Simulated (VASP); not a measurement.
Crystal: K3ErC2.

```xyz
6
Lattice="5.0471 0.0000 0.0000 -2.5235 4.3709 0.0000 0.0000 0.0000 8.0086" Properties=species:S:1:pos:R:3 pbc="T T T"
K     0.0000    2.9139    5.1896
K     2.5235    1.4570    2.8190
K     0.0000    0.0000    4.0043
Er    0.0000    0.0000    0.0000
C     0.0000    2.9139    1.9855
C     2.5235    1.4570    6.0231
```

The cell was generated, and may not be a known phase.

| Quantity | Value |
| --- | --- |
| Program | VASP 6.6.1 |
| Task | relaxation of cell and atoms |
| Functional | PBE |
| Potentials or basis | VASP PAW PBE potentials, release 64 (K_sv, Er_3, C), 4f in core |
| Cutoff | 600 eV |
| k mesh | 6 × 6 × 2 |
| Occupations | gaussian, width 0.1 eV |
| Spin | no spin polarisation |

At the start: pressure -5.2 GPa; volume 29.45 Å³/atom.

Question: Where does the relaxation end?

Answer: Over 37 steps the energy falls by 916.1 meV/atom and the volume is 30.04 Å³/atom (+2.0 %); space group P-3m1 (No. 164, to 0.1 Å) before and after.

Step by step:
```
step  energy change (eV)  largest force (eV/Å)  pressure (GPa)  volume (Å³)
   1              0.0000                0.8958           -5.16       176.67
   2             -0.7980                0.9968           -3.84       153.49
   3             -1.2836                1.4247            0.15       129.57
   4             -1.2938                1.5445            1.97       123.46
   5             -1.6549                1.2877            2.60       120.04
   6             -2.1252                0.4498            7.18       110.15
   7             -2.5187                0.2694            3.35       119.06
   8             -2.7197                0.3737            0.18       130.71
   9             -2.7328                0.4017           -0.51       134.34
  10             -2.9323                0.3478           -0.42       136.84
  11             -3.4997                0.4755            0.33       143.06
  12             -4.3906                1.3257            3.65       150.06
  13             -1.8946                3.6286           18.66       145.66
  14             -4.2106                2.0612            8.96       150.95
  15             -3.9876                2.3590           10.48       150.50
  16             -4.0299                2.3336           10.18       151.64
  17             -4.1360                2.2449            9.34       154.98
  18             -4.2467                2.0299            7.81       161.46
  19             -3.9876                1.5632            5.00       173.58
  20             -4.2352                1.9610            7.39       163.82
  21             -4.3196                1.8922            7.00       164.57
  22             -4.5464                1.6951            5.90       166.80
  23             -4.8930                1.3437            3.96       171.17
  24             -5.2410                0.9378            0.88       179.51
  25             -5.2698                0.8876           -0.04       182.39
  26             -5.2701                0.8810           -0.14       182.73
  27             -5.3032                0.8123           -0.12       182.50
  28             -5.3872                0.5973           -0.04       181.82
  29             -5.4799                0.2050            0.25       180.40
  30             -5.4875                0.1241            0.41       179.84
  31             -5.4916                0.0802            0.04       181.58
  32             -5.4919                0.0639           -0.10       182.27
  33             -5.4927                0.0597           -0.09       182.06
  34             -5.4944                0.0470           -0.05       181.42
  35             -5.4954                0.0547            0.03       180.13
  36             -5.4955                0.0479            0.01       180.43
  37             -5.4964                0.0343           -0.01       180.23
```

Final structure:
```
K Er C
1.0
     3.99037    0.00000    0.00000
    -1.99519    3.45576    0.00000
     0.00000    0.00000   13.07007
K Er C
3 1 2
Direct
  0.33333 0.66667 0.78706
  0.66667 0.33333 0.21294
  0.00000 0.00000 0.50000
  0.00000 0.00000 0.00000
  0.33333 0.66667 0.06961
  0.66667 0.33333 0.93039
```

Caveat: the k points lie up to 0.30 Å⁻¹ apart in the final cell, too coarse for converged energies and pressures of a metal; a cell axis changed by over 15 % at a fixed basis, so the end point is rough.

Cost: the PBE cell relaxation behind this (6 atoms in its input) took 46 min of wall time on one MPI rank of Intel Xeon Platinum 8488C (Sapphire Rapids). Command: `mpirun -np 1 vasp_std > vasp.out`. The host was shared, so the time is rough.
